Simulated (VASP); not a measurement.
Write the native input for VASP 6.6.1 that does the following.

```
Task                   : single point
Functional             : r2SCAN
Potentials or basis    : VASP PAW PBE potentials, release 64 (Ni_sv_GW, O)
Cutoff                 : 770 eV
k mesh                 : 6 × 6 × 6
Occupations            : gaussian, width 0.1 eV
Spin                   : no spin polarisation
Dipole correction      : no
Further INCAR settings : ALGO = Normal; EDIFF = 1e-06; NBANDS = 22
```

Crystal: NiO2.

```xyz
3
Lattice="1.3859 0.8002 6.9596 -1.3859 0.8002 6.9596 0.0000 -1.6003 6.9596" Properties=species:S:1:pos:R:3 pbc="T T T"
Ni    0.0000    0.0000    0.0000
O     0.0000    0.0000   12.9786
O     0.0000    0.0000    7.9002
```

These files were run (other wordings do the same):

POSCAR

```
NiO2
1.0
    1.3859340064      0.8001693717      6.9596153624
   -1.3859340064      0.8001693717      6.9596153624
    0.0000000000     -1.6003387434      6.9596153624
Ni O
1 2
Direct
    0.0000000000      0.0000000000      0.0000000000
    0.6216149294      0.6216149294      0.6216149294
    0.3783850706      0.3783850706      0.3783850706
```

INCAR.step1

```
  ALGO = Normal
  EDIFF = 1E-5
  ENCUT = 770
  GGA = PE
  GGA_COMPAT = False
  ISMEAR = 0
  LASPH = True
  LCHARG = False
  LREAL = False
  LWAVE = True
  NBANDS = 22
  NELM = 120
  PREC = Accurate
  SIGMA = 0.1
```

INCAR.step2

```
  ALGO = Normal
  EDIFF = 1E-6
  ENCUT = 770
  GGA_COMPAT = False
  ISIF = 2
  ISMEAR = 0
  ISTART = 1
  LASPH = True
  LCHARG = False
  LMIXTAU = True
  LREAL = False
  LWAVE = False
  METAGGA = R2SCAN
  NBANDS = 22
  NELM = 120
  PREC = Accurate
  SIGMA = 0.1
```

KPOINTS

```
k-points
0
Gamma
  6 6 6
```

Potentials or basis: VASP PAW PBE potentials, release 64 (Ni_sv_GW, O).

Command:

```sh
$ cat potpaw_PBE.64/Ni_sv_GW/POTCAR potpaw_PBE.64/O/POTCAR > POTCAR
$ cp INCAR.step1 INCAR
$ mpirun -np 1 vasp_std > vasp.out
$ cp INCAR.step2 INCAR
$ mpirun -np 1 vasp_std > vasp.out
```

Results of the run:

| Quantity | Value |
| --- | --- |
| Pressure | 0.6 GPa |
| Largest force | 0.068 eV/Å |
| Band gap on the k mesh | 1.95 eV (least direct gap 2.21 eV) |

Caveat: the k points lie up to 0.44 Å⁻¹ apart; the PAW data sets were made with another functional, which shifts forces and pressure a little; the run has no spin polarisation.

Wall time 31 min on 1 thread of Intel(R) Xeon(R) Platinum 8375C CPU @ 2.90GHz (Ice Lake), on a shared host, peak memory 0.83 GiB.
